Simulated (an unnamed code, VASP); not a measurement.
**Ti2C in VASP and in the unnamed code**

```
Ti C
1.0
     3.69890    0.00000    0.00000
     0.00000    3.69890    0.00000
     0.00000    0.00000    5.64378
Ti C
4 2
Cartesian
  0.0000 0.0000 0.0000
  1.8494 1.8494 0.0000
  0.0000 1.8494 1.5238
  1.8494 0.0000 4.1200
  0.0000 1.8494 3.9506
  1.8494 0.0000 1.6931
```

Alike in both runs: task relaxation of cell and atoms; functional PBE; k mesh 6 × 6 × 4; occupations gaussian, width 0.1 eV; no spin polarisation.

|  | VASP | unnamed code |
| --- | --- | --- |
| version | VASP 6.6.1 | unnamed code |
| potentials or method | VASP PAW PBE potentials, release 64 (Ti_sv, C), cutoff 600 eV | scalar-relativistic, plane waves, PAW |
| valence electrons in the cell | 56 | 56 |

VASP gave:

```
gap on the k mesh at the Fermi level, each at its own relaxed structure (eV) : none
relaxed volume (Å³/atom)                                                     : 11.62
relaxed cell length with the largest relative difference (Å)                 : 6.334
```

Question: What did the unnamed code give for the same quantities?

Answer: gap on the k mesh at the Fermi level, each at its own relaxed structure (eV): none; relaxed volume (Å³/atom): 11.61; relaxed cell length with the largest relative difference (Å): 6.337.

A gap of «none» marks a metal or a gap that the smearing closes.

Run times:

- unnamed code: 31 s of wall time on 1 thread of an Intel Xeon 6975P-C (Granite Rapids), started by `dft run input.yaml --threads 1 --pin off --max-ram 2560MiB --backend cpu --events-out ev --progress --plain --runs-dir out`.

Each time is that of a single run on a shared host, so it is rough. The unnamed code's time covers its whole relaxation, of 11 steps. The unnamed code was a development build. These times show the scale of the cost.
